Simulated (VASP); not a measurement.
## Al2O3: single point with PBE

Crystal: Al2O3.

```
Al O
1.0
    -2.48852   -1.43675    9.05922
     2.48852   -1.43675    9.05922
     0.00000    2.87349    9.05922
Al O
8 12
Direct
  0.12839 0.49640 0.36470
  0.35491 0.64500 0.39740
  0.13902 0.35152 0.06768
  0.97063 0.18071 0.06752
  0.79311 0.98121 0.70091
  0.82626 0.05531 0.90891
  0.60816 0.78690 0.69269
  0.39276 0.77267 0.60781
  0.82972 0.67730 0.08241
  0.48538 0.35410 0.73684
  0.09213 0.03209 0.50848
  0.39428 0.18813 0.26000
  0.80983 0.42691 0.60532
  0.17858 0.73558 0.94952
  0.14323 0.25904 0.67843
  0.88906 0.90870 0.29813
  0.48446 0.53356 0.10278
  0.97808 0.68649 0.65138
  0.36712 0.96644 0.02697
  0.76094 0.32205 0.28313
```

| Item | Value |
| --- | --- |
| Program | VASP 6.6.1 |
| Task | single point |
| Functional | PBE |
| Potentials or basis | VASP PAW PBE potentials, release 64 (Al, O) |
| Cutoff | 520 eV |
| k mesh | 3 × 3 × 3 |
| Occupations | fermi-dirac, width 0.36 eV |
| Spin | no spin polarisation |

```
Pressure               : 2.6 GPa
Largest force          : 7.615 eV/Å
Band gap on the k mesh : 2.05 eV
```

Forces on the atoms (eV/Å):
```
Al  -1.068 -6.116 -2.881
Al  -3.319 -1.193 -1.199
Al  -3.370  4.104 -1.248
Al   1.028 -3.010 -0.776
Al   1.635  1.597 -1.258
Al   2.280  2.183  0.405
Al   1.845  1.649  1.346
Al  -2.819 -4.908 -1.767
O    6.145 -1.646  1.879
O    0.565 -1.266  0.156
O   -0.986 -0.158 -2.573
O   -5.102  0.079 -0.862
O    3.851 -1.154  1.028
O    2.708  1.470  0.735
O   -3.460  5.200  4.356
O   -0.655  3.398 -2.943
O   -0.373 -2.149 -0.394
O   -0.612  0.272  2.773
O    1.827 -0.765  1.077
O   -0.121  2.414  2.146
```

Stress tensor (GPa, compression positive):
```
 0.44  2.82  3.27
 2.82  6.58 -0.22
 3.27 -0.22  0.66
```

Levels at points of the mesh, in eV from the valence-band top:
| k point | band 45 | band 46 | band 47 | band 48 | band 49 | band 50 | band 51 | band 52 |
| --- | --- | --- | --- | --- | --- | --- | --- | --- |
| (0.00, 0.00, 0.00) | -0.71 | -0.35 | -0.25 | 0.00 | 2.05 | 4.13 | 4.72 | 6.15 |

It took 11 min on 1 thread of AMD EPYC 9R45 96-Core Processor (Zen 5) (shared host), peak memory 0.7 GiB.

Caveat: the k points lie up to 0.49 Å⁻¹ apart; forces of over 1 eV/Å act on the atoms, so gaps and moduli don't describe the material at rest.
